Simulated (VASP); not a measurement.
# GaP in VASP: single point with PBE

Aim: the single point of GaP with PBE.

Everything below comes from runs of VASP 6.6.1. Logs are shortened: lines on timing, memory, paths and dates and some standing lists are left out, and cuts for length are marked.

## (1) The cell of the first run

The cell holds a slab with vacuum, 12 atoms: a = 3.894 Å, b = 5.507 Å, c = 34.997 Å, α = 90.00°, β = 90.00°, γ = 90.00°.

## (2) Single point, PBE

INCAR reads:

```
  PREC = Accurate
  ENCUT = 400
  EDIFF = 1E-6
  ISMEAR = 0
  SIGMA = 0.05
  LREAL = F
  LASPH = T
  NELM = 120
  ALGO = Normal
  ISIF = 2
  LWAVE = F
  LCHARG = F
  LDIPOL = T
  IDIPOL = 3
  DIPOL = 0.5 0.5 0.317
  GGA = PE
  NBANDS = 66
  GGA_COMPAT = F
  NELMDL = -8
```

KPOINTS reads:

```
regular mesh
0
Gamma
  10 6 1
```

POSCAR reads:

```
GaP
1.0
    3.8937583264      0.0000000000      0.0000000000
    0.0000000000      5.5066058189      0.0000000000
    0.0000000000      0.0000000000     34.9968068973
Ga P
6 6
Direct
    0.0000000000     -0.0917600790      0.1898593042
    0.5000000000      0.3362161871      0.2307929670
    0.0000000000     -0.1596198402      0.2899274374
    0.5000000000      0.3396941782      0.3437413679
    0.0000000000     -0.1561468674      0.4004826227
    0.5000000000      0.3439677685      0.4531961996
    0.5000000000      0.1154914614      0.1717279108
    0.0000000000      0.5866245061      0.2339553743
    0.5000000000      0.0916924990      0.2880410408
    0.0000000000      0.5886221212      0.3453318539
    0.5000000000      0.0901472215      0.3993271996
    0.0000000000      0.6233811231      0.4595609668
```

Potentials or basis: VASP PAW PBE potentials, release 64 (Ga_d, P).

Run with:

```console
cat potpaw_PBE.64/Ga_d/POTCAR potpaw_PBE.64/P/POTCAR > POTCAR
mpirun -np 1 vasp_std > vasp.out
```

OUTCAR:

```text
PREC = Accurate
   ENCUT = 400
   EDIFF = 1E-6
   ISMEAR = 0
   LREAL = F
   LASPH = T
   NELM = 120
   ISIF = 2
   GGA = PE
   NELMDL = -8

 ion  position               nearest neighbor table
   1  0.000  0.908  0.190-   7 2.34   7 2.34   8 2.35
   2  0.500  0.336  0.231-   8 2.39   8 2.39   7 2.40   9 2.41
   3  0.000  0.840  0.290-  10 2.38   9 2.39   9 2.39   8 2.41
   4  0.500  0.340  0.344-   9 2.38  10 2.38  10 2.38  11 2.38
   5  0.000  0.844  0.400-  11 2.37  11 2.37  10 2.39  12 2.40
   6  0.500  0.344  0.453-  11 2.35  12 2.49  12 2.49
   7  0.500  0.115  0.172-   1 2.34   1 2.34   2 2.40
   8  0.000  0.587  0.234-   1 2.35   2 2.39   2 2.39   3 2.41
   9  0.500  0.092  0.288-   4 2.38   3 2.39   3 2.39   2 2.41
  10  0.000  0.589  0.345-   4 2.38   4 2.38   3 2.38   5 2.39
  11  0.500  0.090  0.399-   6 2.35   5 2.37   5 2.37   4 2.38
  12  0.000  0.623  0.460-   5 2.40   6 2.49   6 2.49

  LATTYP: Found a simple orthorhombic cell.
 ALAT       =     3.8937583264
 B/A-ratio  =     1.4142135585
 C/A-ratio  =     8.9879247667

  Lattice vectors:

 A1 = (   3.8937583264,   0.0000000000,   0.0000000000)
 A2 = (   0.0000000000,   5.5066058189,   0.0000000000)
 A3 = (   0.0000000000,   0.0000000000,  34.9968068973)

Analysis of symmetry for initial positions (statically):
=====================================================================
 Subroutine PRICEL returns:
 Original cell was already a primitive cell.

 Routine SETGRP: Setting up the symmetry group for a
 simple orthorhombic supercell.

 Subroutine GETGRP returns: Found  2 space group operations
 (whereof  2 operations were pure point group operations)
 out of a pool of  8 trial point group operations.

The static configuration has the point symmetry C_1h.

Analysis of symmetry for dynamics (positions and initial velocities):
=====================================================================
 Subroutine PRICEL returns:
 Original cell was already a primitive cell.

 Routine SETGRP: Setting up the symmetry group for a
 simple orthorhombic supercell.

 Subroutine GETGRP returns: Found  2 space group operations
 (whereof  2 operations were pure point group operations)
 out of a pool of  8 trial point group operations.

The dynamic configuration has the point symmetry C_1h.

 Subroutine INISYM returns: Found  2 space group operations
 (whereof  2 operations are pure point group operations),
 and found     1 'primitive' translations

----------------------------------------------------------------------------------------

                                     Primitive cell

  volume of cell :     750.3803

  direct lattice vectors                    reciprocal lattice vectors
     3.893758326  0.000000000  0.000000000     0.256821281  0.000000000  0.000000000
     0.000000000  5.506605819  0.000000000     0.000000000  0.181600070  0.000000000
     0.000000000  0.000000000 34.996806897     0.000000000  0.000000000  0.028574035

  length of vectors
     3.893758326  5.506605819 34.996806897     0.256821281  0.181600070  0.028574035

  position of ions in fractional coordinates (direct lattice)
     0.000000000  0.908239921  0.189859304
     0.500000000  0.336216187  0.230792967
     0.000000000  0.840380160  0.289927437
     0.500000000  0.339694178  0.343741368
     0.000000000  0.843853133  0.400482623
     0.500000000  0.343967769  0.453196200
     0.500000000  0.115491461  0.171727911
     0.000000000  0.586624506  0.233955374
     0.500000000  0.091692499  0.288041041
     0.000000000  0.588622121  0.345331854
     0.500000000  0.090147221  0.399327200
     0.000000000  0.623381123  0.459560967

  ion indices of the primitive-cell ions
   primitive index   ion index
                 1           1
                 2           2
                 3           3
                 4           4
                 5           5
                 6           6
                 7           7
                 8           8
                 9           9
                10          10
                11          11
                12          12

----------------------------------------------------------------------------------------

 KPOINTS: regular mesh

Automatic generation of k-mesh.
 Grid dimensions read from file:
 generate k-points for:   10    6    1

 Generating k-lattice:

  Cartesian coordinates                     Fractional coordinates (reciprocal lattice)
     0.025682128  0.000000000  0.000000000     0.100000000  0.000000000  0.000000000
     0.000000000  0.030266678  0.000000000     0.000000000  0.166666667  0.000000000
     0.000000000  0.000000000  0.028574035     0.000000000  0.000000000  1.000000000

  Length of vectors
     0.025682128  0.030266678  0.028574035

  Shift w.r.t. Gamma in fractional coordinates (k-lattice)
     0.000000000  0.000000000  0.000000000

 Subroutine IBZKPT returns following result:
 ===========================================

 Found     24 irreducible k-points:

 Following reciprocal coordinates:
            Coordinates               Weight
  0.000000  0.000000  0.000000      1.000000
  0.100000  0.000000  0.000000      2.000000
  0.200000  0.000000  0.000000      2.000000
  0.300000  0.000000  0.000000      2.000000
  0.400000  0.000000  0.000000      2.000000
  0.500000  0.000000  0.000000      1.000000
[... 16 lines left out ...]
  0.400000  0.500000  0.000000      2.000000
  0.500000  0.500000  0.000000      1.000000
   k-points           NKPTS =     24   k-points in BZ     NKDIM =     24   number of bands    NBANDS=     66
   number of dos      NEDOS =    301   number of ions     NIONS =     12
   total plane-waves  NPLWV = 241920
   dimension x,y,z NGX =    28 NGY =   36 NGZ =  240
   dimension x,y,z NGXF=    56 NGYF=   72 NGZF=  480
   ions per type =               6   6
   NGX,Y,Z   is equivalent  to a cutoff of  11.95, 10.87, 11.40 a.u.
   NGXF,Y,Z  is equivalent  to a cutoff of  23.91, 21.74, 22.80 a.u.
 SYSTEM =  unknown system
   PREC   = accura    normal or accurate (medium, high low for compatibility)
   ISTART =      0    job   : 0-new  1-cont  2-samecut
   ICHARG =      2    charge: 1-file 2-atom 10-const
   ISPIN  =      1    spin polarized calculation?
   LNONCOLLINEAR =      F non collinear calculations
   LSORBIT =      F    spin-orbit coupling
   LASPH  =      T    aspherical Exc in radial PAW
   ENCUT  =  400.0 eV  29.40 Ry    5.42 a.u.   6.35  8.98 57.07*2*pi/ulx,y,z
   NELM   =    120;   NELMIN=  2; NELMDL= -8     # of ELM steps
   EDIFF  = 0.1E-05   stopping-criterion for ELM
   LREAL  =      F    real-space projection
   EDIFFG = 0.1E-04   stopping-criterion for IOM
   NSW    =      0    number of steps for IOM
   IBRION =     -1    ionic relax: 0-MD 1-quasi-New 2-CG
   NFREE  =      0    steps in history (QN), initial steepest desc. (CG)
   ISIF   =      2    stress and relaxation
   ISYM   =      2    0-nonsym 1-usesym 2-fastsym
   POTIM  = 0.5000    time-step for ionic-motion
   TEBEG  =    0.0;   TEEND  =   0.0 temperature during run
   PSTRESS=    0.0 pullay stress
   NELECT =     108.0000    total number of electrons
   NUPDOWN=      -1.0000    fix difference up-down
   EMIN   =  10.00;   EMAX   =-10.00  energy-range for DOS
   EFERMI =   0.00;   METHOD = LEGACY
   ISMEAR =     0;   SIGMA  =   0.05  broadening in eV -4-tet -1-fermi 0-gaus
   EFERMI_NEDOS =   21; number of points for ismear=-14 and -15
   IALGO  =     38    algorithm
   IMIX   =      4    mixing-type and parameters
     AMIX     =   0.40;   BMIX     =  1.00
     AMIX_MAG =   1.60;   BMIX_MAG =  1.00
  volume/ion in A,a.u.               =      62.53       421.98
  Fermi-wavevector in a.u.,A,eV,Ry     =   0.857937  1.621267 10.014658  0.736057
  Thomas-Fermi vector in A             =   1.975066
   LORBIT       =      0    0 simple, 1 ext, 2 COOP (PROOUT), +10 PAW based schemes
   GGA     = PE    functional components
   LHFCALC =     F    Hartree Fock is set to
   AEXX    =    0.0000 exact exchange contribution
   IVDW    =     0    specifies the selected vdW correction
   LEPSILON=     F    determine dielectric tensor
   LRPA    =     F    only Hartree local field effects (RPA)
 non-spin polarized calculation
 Gauss-broadening in eV      SIGMA  =   0.05
  energy-cutoff  :      400.00
  volume of cell :      750.38
 maximum number of plane-waves:     13746
 NGX is ok and might be reduce to    28
   NGX = 13   NGY = 17   NGZ =115

 dipolmoment           0.000000      0.000000     -0.000056 electrons x Angstroem

 number of electron     107.9999971 magnetization

 dipolmoment           0.000000      0.000000      0.000459 electrons x Angstroem

 Free energy of the ion-electron system (eV)
  ---------------------------------------------------
  ext. energy  EPLUGINS =         0.00000000
  ---------------------------------------------------
  free energy    TOTEN  =       -52.16802521 eV

  energy without entropy =      -52.16802521  energy(sigma->0) =      -52.16802521

 E-fermi :  -1.5787     XC(G=0):  -3.6853

 val. band max:       -1.8205092206   @ k =   0.0000   0.0000   0.0000
 cond. band min:      -1.2106638451   @ k =   0.5000   0.5000   0.0000
 fundamental gap:      0.6098453756
 Fermi energy:        -1.5787357143

 k-point     1 :       0.0000    0.0000    0.0000
  band No.  band energies     occupation
      1     -16.8156      2.00000
      2     -16.7231      2.00000
      3     -16.6755      2.00000
      4     -16.6755      2.00000
      5     -16.6662      2.00000
      6     -16.6495      2.00000
[... 58 lines left out ...]
     65       2.1078      0.00000
     66       2.2511      0.00000

 k-point     2 :       0.1000    0.0000    0.0000
  band No.  band energies     occupation
      1     -16.8136      2.00000
      2     -16.7228      2.00000
      3     -16.6780      2.00000
      4     -16.6741      2.00000
      5     -16.6652      2.00000
      6     -16.6504      2.00000
[... 1576 lines left out ...]
     65       2.7306      0.00000
     66       2.8345      0.00000

------------------------ aborting loop because EDIFF is reached ----------------------------------------

 vacuum level on the upper side and lower side of the slab       (xc-potential included)        -0.006        -0.010

  FORCE on cell =-STRESS in cart. coord.  units (eV):
  Direction    XX          YY          ZZ          XY          YZ          ZX
  --------------------------------------------------------------------------------------
  -------------------------------------------------------------------------------------
  Total       -3.3358534     -3.1720276      0.0071268      0.0000000      1.0719719      0.0000000
  in kB       -7.1225603     -6.7727670      0.0152169      0.0000000      2.2888250      0.0000000
  external PRESSURE =      -4.6267035 kB  Pullay stress =       0.0000000 kB

 VOLUME and BASIS-vectors are now :
 -----------------------------------------------------------------------------
  energy-cutoff  :      400.00
  volume of cell :      750.38
      direct lattice vectors                 reciprocal lattice vectors
     3.893758326  0.000000000  0.000000000     0.256821281  0.000000000  0.000000000
     0.000000000  5.506605819  0.000000000     0.000000000  0.181600070  0.000000000
     0.000000000  0.000000000 34.996806897     0.000000000  0.000000000  0.028574035

 POSITION                                       TOTAL-FORCE (eV/Angst)
 -----------------------------------------------------------------------------------
      0.00000      5.00132      6.64447         0.000000     -0.036821      0.001052
      1.94688      1.85141      8.07702         0.000000      0.062608     -0.025709
      0.00000      4.62764     10.14653         0.000000     -0.125123      0.024545
      1.94688      1.87056     12.02985         0.000000      0.284809     -0.088534
      0.00000      4.64677     14.01561         0.000000     -0.650046      0.083352
      1.94688      1.89409     15.86042         0.000000      2.158769     -0.729850
      1.94688      0.63597      6.00993         0.000000      0.004138      0.036140
      0.00000      3.23031      8.18769         0.000000      0.014887     -0.055664
      1.94688      0.50491     10.08052         0.000000     -0.061479      0.076235
      0.00000      3.24131     12.08551         0.000000      0.101222     -0.203268
      1.94688      0.49641     13.97518         0.000000     -0.465310      0.233285
      0.00000      3.43271     16.08317         0.000000     -1.287654      0.648416
 -----------------------------------------------------------------------------------
    total drift:                                0.000000     -0.000423     -0.001709

  FREE ENERGIE OF THE ION-ELECTRON SYSTEM (eV)
  ---------------------------------------------------
  free  energy   TOTEN  =       -52.1680252097 eV

  energy  without entropy=      -52.1680252097  energy(sigma->0) =      -52.16802521

 vacuum level on the upper side and lower side of the slab         3.183         3.179
```

Run time: 50 min. Hardware: 1 thread of Intel Xeon 8259CL, shared host; peak memory 0.91 GiB.

What came out:

| Item | Value |
| --- | --- |
| Free energy | -52.1680 eV |
| Largest force | 2.279 eV/Å |
| Band gap on the k mesh | 0.61 eV (least direct gap 0.77 eV) |

Forces on the atoms (eV/Å):
```
Ga   0.000 -0.037  0.001
Ga   0.000  0.063 -0.026
Ga   0.000 -0.125  0.025
Ga   0.000  0.285 -0.089
Ga   0.000 -0.650  0.083
Ga   0.000  2.159 -0.730
P    0.000  0.004  0.036
P    0.000  0.015 -0.056
P    0.000 -0.061  0.076
P    0.000  0.101 -0.203
P    0.000 -0.465  0.233
P    0.000 -1.288  0.648
```
